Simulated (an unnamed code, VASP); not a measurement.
Si5C in VASP and in the unnamed code

```
CELL_PARAMETERS angstrom
3.28303 0.00000 0.00000
0.00000 3.56624 0.00000
0.00000 0.00000 7.36727
ATOMIC_POSITIONS crystal
Si 0.50000 0.50000 0.33653
Si 0.00000 0.00000 0.25152
Si 0.50000 0.50000 0.66347
Si 0.00000 0.00000 0.74848
Si 0.50000 0.50000 0.00000
C 0.00000 0.00000 0.00000
```

Change from the starting cell: species swapped into the BaBi5 type (P2/m, No. 10).

Alike in both runs: task relaxation of cell and atoms; functional PBE; k mesh 12 × 10 × 6; occupations gaussian, width 0.1 eV; no spin polarisation.

```csv
,VASP,unnamed code
version,VASP 6.6.1,unnamed code
potentials or method,"VASP PAW PBE potentials, release 64 (Si, C)","scalar-relativistic, plane waves, PAW"
plane-wave cutoff (eV),600,420
valence electrons in the cell,24,24
```

The unnamed code gave:

| Item | Value |
| --- | --- |
| gap on the k mesh at the Fermi level, each at its own relaxed structure (eV) | none |
| relaxed volume (Å³/atom) | 14.44 |
| relaxed length of the cell vector where the two differ most in proportion (Å) | 3.360 |

Task: What did VASP give for the same quantities?

Result: gap on the k mesh at the Fermi level, each at its own relaxed structure (eV): none; relaxed volume (Å³/atom): 14.43; relaxed length of the cell vector where the two differ most in proportion (Å): 3.358.

A gap of «none» marks a metal or a gap that the smearing closes.

Cost of the runs:

|  | VASP | unnamed code |
| --- | --- | --- |
| wall time | not given | 26 s |
| run on | 1 core | 1 thread |
| processor | Intel Xeon 6975P-C (Granite Rapids) | AMD EPYC 9B45 (Zen 5) |
| launch command | `mpirun -np 1 vasp_std > vasp.out` | `dft run input.yaml --threads 1 --pin off --max-ram 2560MiB --backend cpu --events-out ev --progress --plain --runs-dir out` |

Each run was timed once on a shared host, so it is rough. The unnamed code's time covers its whole relaxation, of 6 steps. The unnamed code was a development build.
